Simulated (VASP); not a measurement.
Here is a VASP 6.6.1 calculation.

INCAR

```
  PREC = Accurate
  ENCUT = 520
  EDIFF = 1E-6
  ISMEAR = -1
  SIGMA = 0.01
  LREAL = False
  LASPH = True
  NELM = 120
  ALGO = Normal
  ISIF = 2
  LWAVE = False
  LCHARG = True
  GGA = PE
  LELF = True
  LVHAR = True
  NBANDS = 91
  NELECT = 152.0
  GGA_COMPAT = False
```

Contents of KPOINTS:

```
Automatic mesh
0
Gamma
  1 1 1
```

The input POSCAR:

```
Hf4Si3O16
1.0
    6.6453439200      0.0000000000      0.0000000000
    0.0000000000      6.6453439200      0.0000000000
    0.0000000000      0.0000000000      6.0143162900
Hf Si O
4 3 16
Direct
    0.0094086929      0.0017070599      0.0051869570
    0.4428262909      0.5016546984      0.5757109924
    0.0088249759      0.5016790764      0.3078019031
    0.5182661788      0.0016614640      0.7175447369
   -0.0605226765      0.5017528122      0.8229944621
    0.5139783646      0.0016829829      0.2394885687
    0.0058057191      0.0017403162      0.4939472513
   -0.0254862656      0.8158886982      0.3255798175
    0.4569151027      0.2833427468      0.8032577216
    0.1400236032      0.5014298793      0.6265358884
    0.6871900168      0.0015424333      0.0480232475
    0.3003498425      0.0017564177      0.1149071593
    0.7826371460      0.5016902120      0.6051989660
   -0.0256322324      0.1874541055      0.3254316710
    0.4567951692      0.7199892222      0.8032274605
    0.2967738049      0.5017111289      0.2597463992
    0.8321159998      0.0016980310      0.6776880037
    0.0299460799      0.7260266825      0.8962817617
    0.5430274254      0.1900888826      0.4059044923
    0.0295835704      0.2774374091      0.8965965107
    0.5429202827      0.8133043323      0.4059894562
    0.2160706831      0.0018780066      0.6128124665
    0.7994865373      0.5019651413      0.0653675299
```

Potentials or basis: VASP PAW PBE potentials, release 64 (Hf_pv, Si, O).

Run with:

```sh
$ cat potpaw_PBE.64/Hf_pv/POTCAR potpaw_PBE.64/Si/POTCAR potpaw_PBE.64/O/POTCAR > POTCAR
$ mpirun -np 1 vasp_gam > vasp.out
```

Task: Predict the largest force.

Result: 0.207 eV/Å.

Forces on the atoms (eV/Å):
```
Hf   0.021 -0.005 -0.010
Hf  -0.053  0.001  0.057
Hf  -0.011 -0.001  0.058
Hf  -0.031  0.001 -0.030
Si   0.025  0.002 -0.018
Si  -0.007 -0.001 -0.035
Si  -0.004 -0.003 -0.002
O    0.025 -0.138 -0.104
O    0.032 -0.040 -0.131
O    0.102  0.003 -0.151
O    0.106  0.001 -0.116
O   -0.178 -0.001 -0.076
O   -0.085  0.004 -0.097
O    0.023  0.139 -0.101
O    0.029  0.040 -0.133
O   -0.059  0.000  0.116
O   -0.142  0.001  0.119
O   -0.014  0.180  0.079
O   -0.020  0.070  0.140
O   -0.007 -0.182  0.078
O   -0.019 -0.068  0.138
O    0.190  0.000  0.082
O    0.077 -0.001  0.134
```

Caveat: the k points lie up to 1.04 Å⁻¹ apart; the cell carries a net charge on a neutralising background, which shifts energy and pressure.

Time and hardware: the PBE single point behind this (23 atoms in its input) took 34 s of wall time on one MPI rank of AMD EPYC 7R43 (Zen 3). The host was shared with other jobs, which can slow a run.
